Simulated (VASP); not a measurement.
Wanted: the native input for a VASP 6.6.1 run.

* Task: single point
* Functional: PBE
* Potentials or basis: VASP PAW PBE potentials, release 64 (Hf_pv, N)
* Cutoff: 600 eV
* k mesh: 4 × 4 × 4
* Occupations: gaussian, width 0.2 eV
* Spin: no spin polarisation
* Dipole correction: no
* Further INCAR settings: ALGO = Normal; EDIFF = 1e-06; NBANDS = 30

The structure of Hf4N lies in POSCAR:

```
Hf4N
1.0
    5.0966163735      0.0000000000      0.0000000000
    0.0000000000      5.0966163735      0.0000000000
    0.0000000000      0.0000000000      5.0966163735
Hf N
4 1
Direct
    0.5000000000      0.5000000000      0.5000000000
    0.0000000000      0.5000000000      0.5000000000
    0.5000000000      0.0000000000      0.5000000000
    0.5000000000      0.5000000000      0.0000000000
    0.0000000000      0.0000000000      0.0000000000
```

The cell was generated, and may not be a known phase.

The input as run:

INCAR

```
  PREC = Accurate
  ENCUT = 600
  EDIFF = 1E-6
  ISMEAR = 0
  SIGMA = 0.2
  LREAL = F
  LASPH = T
  NELM = 120
  ALGO = Normal
  ISIF = 2
  LWAVE = F
  LCHARG = F
  GGA = PE
  NBANDS = 30
  GGA_COMPAT = F
```

KPOINTS

```
Automatic mesh
0
Gamma
  4 4 4
```

Potentials or basis: VASP PAW PBE potentials, release 64 (Hf_pv, N).

Launch:

```bash
$ cat potpaw_PBE.64/Hf_pv/POTCAR potpaw_PBE.64/N/POTCAR > POTCAR
$ mpirun -np 1 vasp_std > vasp.out
```

It gave:

- Pressure: -0.3 GPa
- Band gap on the k mesh: zero (an odd number of electrons rules out a gap without spin polarisation)

Caveat: spin-orbit coupling is left out, which moves the levels of the heavy elements.

Run time: 40 s on 1 thread of Intel(R) Xeon(R) Processor (Emerald Rapids), with other jobs on the host, peak memory 0.26 GiB.
